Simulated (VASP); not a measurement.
Crystal: TaVN2.

```
Ta V N
1.0
     3.04987    0.00000    0.00000
     0.00000    3.04987    0.00000
     0.00000    0.00000    4.29606
Ta V N
1 1 2
Direct
  0.00000 0.00000 0.00000
  0.50000 0.50000 0.50000
  0.50000 0.50000 0.00000
  0.00000 0.00000 0.50000
```

Base run:

- Program: VASP 6.6.1
- Functional: LDA
- Potentials or basis: VASP PAW LDA potentials, release 64 (Ta_pv, V_sv, N)
- Cutoff: 520 eV
- k mesh: 9 × 9 × 6
- Occupations: fermi-dirac, width 0.05 eV
- Spin: collinear spin, ferromagnetic start
- Starting moments: [0.0, 2.0, 0.0, 0.0] μB

Its results: pressure -18.0 GPa; net moment 0.00 μB per cell.

**Question.** The run is repeated on the same cell with these changes: functional from LDA to PBE; potentials or basis from VASP PAW LDA potentials, release 64 (Ta_pv, V_sv, N) to VASP PAW PBE potentials, release 64 (Ta_pv, V_sv, N). What comes out?

**Answer.** Pressure -0.1 GPa; net moment 1.14 μB per cell; site moments Ta -0.06; V +1.09; N +0.02 μB.

Caveats: the cell stands under tension (at least some runs); the moments typed at the start vanished in this run (at least some runs).

Wall-clock times with 4 atoms in the input: LDA single point, 1.7 min; PBE single point, 2.1 min. They ran on one MPI rank of Intel Xeon Platinum 8488C (Sapphire Rapids). Launch command: `mpirun -np 1 vasp_std > vasp.out`. The times give a sense of scale, and aren't a controlled comparison. The hosts were shared with other jobs, which can slow a run.
